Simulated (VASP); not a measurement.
# C (Cmcm) in VASP: further runs

The runs below take C through single point, with PBEsol.

Program: VASP 6.6.1. These are calculated values, not measurements. Logs are shortened: lines on timing, memory, paths and dates and some standing lists are left out, and cuts for length are marked.

### Step 1. The cell of the first run

It takes space group Cmcm (No. 63, orthorhombic). Conventional cell: a = 2.516 Å, b = 4.259 Å, c = 7.246 Å, α = 90.00°, β = 90.00°, γ = 90.00°. C (site symmetry m2m) has 3 C at 1.42 to 1.44 Å within 1.9 Å. Within 1.9 Å of C (site symmetry m2m) lie 3 C at 1.42 to 1.44 Å.

### Step 2. Single point, PBEsol

Contents of INCAR:

```
SYSTEM = C
PREC = Accurate ; ENCUT = 520
EDIFF = 1E-6 ; ISMEAR = 0
SIGMA = 0.15 ; LREAL = .FALSE.
LASPH = .TRUE. ; NELM = 60
ALGO = Normal ; ISIF = 2
LWAVE = .FALSE. ; LCHARG = .FALSE.
GGA = PS ; NBANDS = 16
```

Contents of KPOINTS:

```
regular mesh
0
G
  18 18 6
  0 0 0
```

Contents of POSCAR:

```
C
1.0
    2.5160214960      0.0000000000      0.0000000000
   -1.2580107480      2.1293252536      0.0000000000
    0.0000000000      0.0000000000      7.2458067263
C
4
Direct
    0.0000000000      0.0000000000      0.0025000000
    0.0000000000      0.0000000000      0.5025000000
    0.3333333333      0.6666666667      0.0025000000
    0.6666666667      0.3333333333      0.5025000000
```

Potentials or basis: VASP PAW PBE potentials, release 64 (C).

Run with:

```console
> cat potpaw_PBE.64/C/POTCAR > POTCAR
> mpirun -np 1 vasp_std > vasp.out
```

OUTCAR:

```text
SYSTEM = C
   PREC = Accurate
   ENCUT = 520
   EDIFF = 1E-6
   ISMEAR = 0
   LREAL = .FALSE.
   LASPH = .TRUE.
   NELM = 60
   ISIF = 2
   GGA = PS

 ion  position               nearest neighbor table
   1  0.000  0.000  0.002-   3 1.42   3 1.44   3 1.44
   2  0.000  0.000  0.502-   4 1.42   4 1.44   4 1.44
   3  0.333  0.667  0.002-   1 1.42   1 1.44   1 1.44
   4  0.667  0.333  0.502-   2 1.42   2 1.44   2 1.44

  Warning from LATTYP: Monoclinic adjustment (A1->A3, A2->A1, A3->A2)!
  LATTYP: Found a base centered orthorhombic cell.
 ALAT       =     2.5160214960
 B/A-ratio  =     1.6926129264
 C/A-ratio  =     2.8798667809

  Lattice vectors:

 A1 = (   1.2580107480,  -2.1293252536,   0.0000000000)
 A2 = (   1.2580107480,   2.1293252536,   0.0000000000)
 A3 = (   0.0000000000,   0.0000000000,   7.2458067263)

Analysis of symmetry for initial positions (statically):
=====================================================================
 Subroutine PRICEL returns:
 Original cell was already a primitive cell.

 Routine SETGRP: Setting up the symmetry group for a
 base centered orthorhombic supercell.

 Subroutine GETGRP returns: Found  8 space group operations
 (whereof  2 operations were pure point group operations)
 out of a pool of  8 trial point group operations.

The static configuration has the point symmetry C_1h.
 The point group associated with its full space group is D_2h.

Analysis of symmetry for dynamics (positions and initial velocities):
=====================================================================
 Subroutine PRICEL returns:
 Original cell was already a primitive cell.

 Routine SETGRP: Setting up the symmetry group for a
 base centered orthorhombic supercell.

 Subroutine GETGRP returns: Found  8 space group operations
 (whereof  2 operations were pure point group operations)
 out of a pool of  8 trial point group operations.

The dynamic configuration has the point symmetry C_1h.
 The point group associated with its full space group is D_2h.

 Subroutine INISYM returns: Found  8 space group operations
 (whereof  2 operations are pure point group operations),
 and found     1 'primitive' translations

----------------------------------------------------------------------------------------

                                     Primitive cell

  volume of cell :      38.8189

  direct lattice vectors                    reciprocal lattice vectors
     2.516021496  0.000000000  0.000000000     0.397452884  0.234816170  0.000000000
    -1.258010748  2.129325254  0.000000000     0.000000000  0.469632339  0.000000000
     0.000000000  0.000000000  7.245806726     0.000000000  0.000000000  0.138010858

  length of vectors
     2.516021496  2.473179548  7.245806726     0.461635602  0.469632339  0.138010858

  position of ions in fractional coordinates (direct lattice)
     0.000000000  0.000000000  0.002500000
     0.000000000  0.000000000  0.502500000
     0.333333333  0.666666667  0.002500000
     0.666666667  0.333333333  0.502500000

  ion indices of the primitive-cell ions
   primitive index   ion index
                 1           1
                 2           2
                 3           3
                 4           4

----------------------------------------------------------------------------------------

 KPOINTS: regular mesh

Automatic generation of k-mesh.
 Grid dimensions read from file:
 generate k-points for:   18   18    6

 Generating k-lattice:

  Cartesian coordinates                     Fractional coordinates (reciprocal lattice)
     0.022080716  0.013045343  0.000000000     0.055555556  0.000000000  0.000000000
     0.000000000  0.026090686  0.000000000     0.000000000  0.055555556  0.000000000
     0.000000000  0.000000000  0.023001810     0.000000000  0.000000000  0.166666667

  Length of vectors
     0.025646422  0.026090686  0.023001810

  Shift w.r.t. Gamma in fractional coordinates (k-lattice)
     0.000000000  0.000000000  0.000000000

 Subroutine IBZKPT returns following result:
 ===========================================

 Found    364 irreducible k-points:

 Following reciprocal coordinates:
            Coordinates               Weight
  0.000000  0.000000  0.000000      1.000000
  0.055556  0.000000  0.000000      4.000000
  0.111111  0.000000  0.000000      4.000000
  0.166667  0.000000  0.000000      4.000000
  0.222222 -0.000000  0.000000      4.000000
  0.277778  0.000000  0.000000      4.000000
[... 16 lines left out ...]
 -0.333333  0.055556  0.000000      4.000000
 -0.277778  0.055556  0.000000      4.000000
 [... further k-points ...]
   k-points           NKPTS =    364   k-points in BZ     NKDIM =    364   number of bands    NBANDS=     16
   number of dos      NEDOS =    301   number of ions     NIONS =      4
   total plane-waves  NPLWV =  19440
   dimension x,y,z NGX =    20 NGY =   18 NGZ =   54
   dimension x,y,z NGXF=    40 NGYF=   36 NGZF=  108
   ions per type =               4
   NGX,Y,Z   is equivalent  to a cutoff of  13.21, 12.10, 12.39 a.u.
   NGXF,Y,Z  is equivalent  to a cutoff of  26.43, 24.20, 24.78 a.u.
 SYSTEM =  C
   PREC   = accura    normal or accurate (medium, high low for compatibility)
   ISTART =      0    job   : 0-new  1-cont  2-samecut
   ICHARG =      2    charge: 1-file 2-atom 10-const
   ISPIN  =      1    spin polarized calculation?
   LNONCOLLINEAR =      F non collinear calculations
   LSORBIT =      F    spin-orbit coupling
   LASPH  =      T    aspherical Exc in radial PAW
   ENCUT  =  520.0 eV  38.22 Ry    6.18 a.u.   4.68  4.60 13.47*2*pi/ulx,y,z
   NELM   =     60;   NELMIN=  2; NELMDL= -5     # of ELM steps
   EDIFF  = 0.1E-05   stopping-criterion for ELM
   LREAL  =      F    real-space projection
   EDIFFG = 0.1E-04   stopping-criterion for IOM
   NSW    =      0    number of steps for IOM
   IBRION =     -1    ionic relax: 0-MD 1-quasi-New 2-CG
   NFREE  =      0    steps in history (QN), initial steepest desc. (CG)
   ISIF   =      2    stress and relaxation
   ISYM   =      2    0-nonsym 1-usesym 2-fastsym
   POTIM  = 0.5000    time-step for ionic-motion
   TEBEG  =    0.0;   TEEND  =   0.0 temperature during run
   PSTRESS=    0.0 pullay stress
   NELECT =      16.0000    total number of electrons
   NUPDOWN=      -1.0000    fix difference up-down
   EMIN   =  10.00;   EMAX   =-10.00  energy-range for DOS
   EFERMI =   0.00;   METHOD = LEGACY
   ISMEAR =     0;   SIGMA  =   0.15  broadening in eV -4-tet -1-fermi 0-gaus
   EFERMI_NEDOS =   21; number of points for ismear=-14 and -15
   IALGO  =     38    algorithm
   IMIX   =      4    mixing-type and parameters
     AMIX     =   0.40;   BMIX     =  1.00
     AMIX_MAG =   1.60;   BMIX_MAG =  1.00
  volume/ion in A,a.u.               =       9.70        65.49
  Fermi-wavevector in a.u.,A,eV,Ry     =   1.218336  2.302321 20.195712  1.484343
  Thomas-Fermi vector in A             =   2.353626
   LORBIT       =      0    0 simple, 1 ext, 2 COOP (PROOUT), +10 PAW based schemes
   GGA     = PS    functional components
   LHFCALC =     F    Hartree Fock is set to
   AEXX    =    0.0000 exact exchange contribution
   IVDW    =     0    specifies the selected vdW correction
   LEPSILON=     F    determine dielectric tensor
   LRPA    =     F    only Hartree local field effects (RPA)
 non-spin polarized calculation
 Gauss-broadening in eV      SIGMA  =   0.15
  energy-cutoff  :      520.00
  volume of cell :       38.82
 maximum number of plane-waves:      1062
   NGX =  9   NGY =  9   NGZ = 27

 number of electron      15.9999999 magnetization

 Free energy of the ion-electron system (eV)
  ---------------------------------------------------
  ext. energy  EPLUGINS =         0.00000000
  ---------------------------------------------------
  free energy    TOTEN  =       -38.52466054 eV

  energy without entropy =      -38.52375229  energy(sigma->0) =      -38.52420642

 E-fermi :   3.8038     XC(G=0):  -9.9544

 val. band max:        3.7667744222   @ k =   0.3333   0.3333   0.0000
 cond. band min:       3.8333760085   @ k =   0.3333   0.3333   0.0000
 fundamental gap:      0.0666015863
 Fermi energy:         3.8037768482

 k-point     1 :       0.0000    0.0000    0.0000
  band No.  band energies     occupation
      1     -15.5461      2.00000
      2     -15.3773      2.00000
      3      -4.3122      2.00000
      4      -2.9550      2.00000
      5       0.7600      2.00000
      6       0.7689      2.00000
[... 8 lines left out ...]
     15      14.8951      0.00000
     16      15.0120      0.00000

 k-point     2 :       0.0556    0.0000    0.0000
  band No.  band energies     occupation
      1     -15.4747      2.00000
      2     -15.3067      2.00000
      3      -4.2258      2.00000
      4      -2.8729      2.00000
      5       0.4722      2.00000
      6       0.4850      2.00000
[... 8 lines left out ...]
     15      14.6414      0.00000
     16      14.7709      0.00000

 k-point     3 :       0.1111    0.0000    0.0000
  band No.  band energies     occupation
      1     -15.2606      2.00000
      2     -15.0952      2.00000
      3      -3.9675      2.00000
      4      -2.6279      2.00000
      5      -0.3543      2.00000
      6      -0.3319      2.00000
[... 8 lines left out ...]
     15      13.9171      0.00000
     16      14.0927      0.00000

 k-point     4 :       0.1667    0.0000    0.0000
  band No.  band energies     occupation
      1     -14.9050      2.00000
      2     -14.7436      2.00000
      3      -3.5400      2.00000
      4      -2.2236      2.00000
      5      -1.5350      2.00000
      6      -1.5010      2.00000
[... 8 lines left out ...]
     15      14.4181      0.00000
     16      14.4475      0.00000
[... 324 lines left out ...]
 k-point    22 :      -0.3889    0.0556    0.0000
  band No.  band energies     occupation
      1     -12.5539      2.00000
      2     -12.4186      2.00000
      3      -6.4470      2.00000
      4      -6.3698      2.00000
      5      -2.2422      2.00000
      6      -2.2127      2.00000
[... 8 lines left out ...]
     15      17.9105      0.00000
     16      19.5496      0.00000

 k-point    23 :      -0.3333    0.0556    0.0000
  band No.  band energies     occupation
      1     -13.3746      2.00000
      2     -13.2300      2.00000
      3      -5.0263      2.00000
      4      -4.9616      2.00000
      5      -1.8557      2.00000
      6      -1.8276      2.00000
[... 8 lines left out ...]
     15      17.9629      0.00000
     16      18.4408      0.00000

 k-point    24 :      -0.2778    0.0556    0.0000
  band No.  band energies     occupation
      1     -14.0689      2.00000
      2     -13.9167      2.00000
      3      -3.5872      2.00000
      4      -3.5357      2.00000
      5      -2.5445      2.00000
      6      -1.3632      2.00000
[... 8 lines left out ...]
     15      16.6996      0.00000
     16      16.7962      0.00000

 [... further k-points ...]

------------------------ aborting loop because EDIFF is reached ----------------------------------------

  FORCE on cell =-STRESS in cart. coord.  units (eV):
  Direction    XX          YY          ZZ          XY          YZ          ZX
  --------------------------------------------------------------------------------------
  -------------------------------------------------------------------------------------
  Total       -5.0253993     -0.6192115     -0.0036922      0.0000000      0.0000000      0.0000000
  in kB     -207.4139950    -25.5568001     -0.1523870      0.0000000      0.0000000      0.0000000
  external PRESSURE =     -77.7077274 kB  Pullay stress =       0.0000000 kB

 VOLUME and BASIS-vectors are now :
 -----------------------------------------------------------------------------
  energy-cutoff  :      520.00
  volume of cell :       38.82
      direct lattice vectors                 reciprocal lattice vectors
     2.516021496  0.000000000  0.000000000     0.397452884  0.234816170  0.000000000
    -1.258010748  2.129325254  0.000000000     0.000000000  0.469632339  0.000000000
     0.000000000  0.000000000  7.245806726     0.000000000  0.000000000  0.138010858

 POSITION                                       TOTAL-FORCE (eV/Angst)
 -----------------------------------------------------------------------------------
      0.00000      0.00000      0.01811         0.000000     -0.225695      0.000000
      0.00000      0.00000      3.64102         0.000000      0.225695      0.000000
     -0.00000      1.41955      0.01811        -0.000000      0.226341      0.000000
      1.25801      0.70978      3.64102         0.000000     -0.226341      0.000000
 -----------------------------------------------------------------------------------
    total drift:                                0.000000      0.000000     -0.000009

  FREE ENERGIE OF THE ION-ELECTRON SYSTEM (eV)
  ---------------------------------------------------
  free  energy   TOTEN  =       -38.5246605414 eV

  energy  without entropy=      -38.5237522947  energy(sigma->0) =      -38.52420642
```

Wall time 1.7 min (1 thread of AMD EPYC 9R45 (Zen 5), shared host); peak memory 0.23 GiB.

What came out:

```yaml
Free_energy: -38.5247 eV
Pressure: -7.8 GPa
Largest_force: 0.226 eV/Å
```

Forces in eV/Å, atoms in the order of the input:
```
C    0.000 -0.226  0.000
C    0.000  0.226  0.000
C    0.000  0.226  0.000
C    0.000 -0.226  0.000
```

Stress tensor (GPa, compression positive):
```
-20.74   0.00   0.00
  0.00  -2.56   0.00
  0.00   0.00  -0.02
```

Caveat: the stress differs along the axes, from -21 to -0 GPa; this functional lacks dispersion, which binds layers or chains, so the pressure and a relaxed spacing across them are unreliable; the PAW data sets were made with another functional, which shifts forces and pressure a little.

(Part 1 of 2 ends here.)
